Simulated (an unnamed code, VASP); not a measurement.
# ZrB2 in VASP and in the unnamed code

```
Zr B
1.0
     2.85628    0.00000    0.00000
     0.00000    3.55879    0.00000
     0.00000    0.00000    3.62158
Zr B
1 2
Direct
  0.50000 0.00000 0.00000
  0.50000 0.50000 0.50000
  0.50000 0.00000 0.50000
```

Alike in both runs: task relaxation of cell and atoms; functional PBE; k mesh 6 × 6 × 6; occupations gaussian, width 0.1 eV; no spin polarisation.

|  | VASP | unnamed code |
| --- | --- | --- |
| version | VASP 6.6.1 | unnamed code |
| potentials or method | VASP PAW PBE potentials, release 64 (Zr_sv, B), cutoff 600 eV | scalar-relativistic, plane waves, PAW |
| valence electrons in the cell | 18 | 18 |

|  | VASP | unnamed code | unnamed code less VASP |
| --- | --- | --- | --- |
| gap on the k mesh at the Fermi level, each at its own relaxed structure (eV) | none | none | - |
| relaxed volume (Å³/atom) | 14.96 | 14.95 | -0.007 |
| relaxed length of the cell vector where the two differ most in proportion (Å) | 4.620 | 4.612 | -0.0083 |

A gap of «none» marks a metal or a gap that the smearing closes.

The k mesh is coarse, so the values compare programs but aren't converged. Noted on VASP's run: the volume moved by over 15 %.

Cost of the runs:

|  | VASP | unnamed code |
| --- | --- | --- |
| wall time | not given | 7.5 s |
| run on | 1 core | 1 thread |
| processor | Intel Xeon Platinum 8488C (Sapphire Rapids) | AMD EPYC 9R45 (Zen 5) |
| launch command | `mpirun -np 1 vasp_std > vasp.out` | `dft run input.yaml --threads 1 --pin off --max-ram 2560MiB --backend cpu --events-out ev --progress --plain --runs-dir out` |

Each time is that of a single run on a shared host, so it is rough. The unnamed code's time covers its whole relaxation, of 10 steps. The unnamed code was a development build.
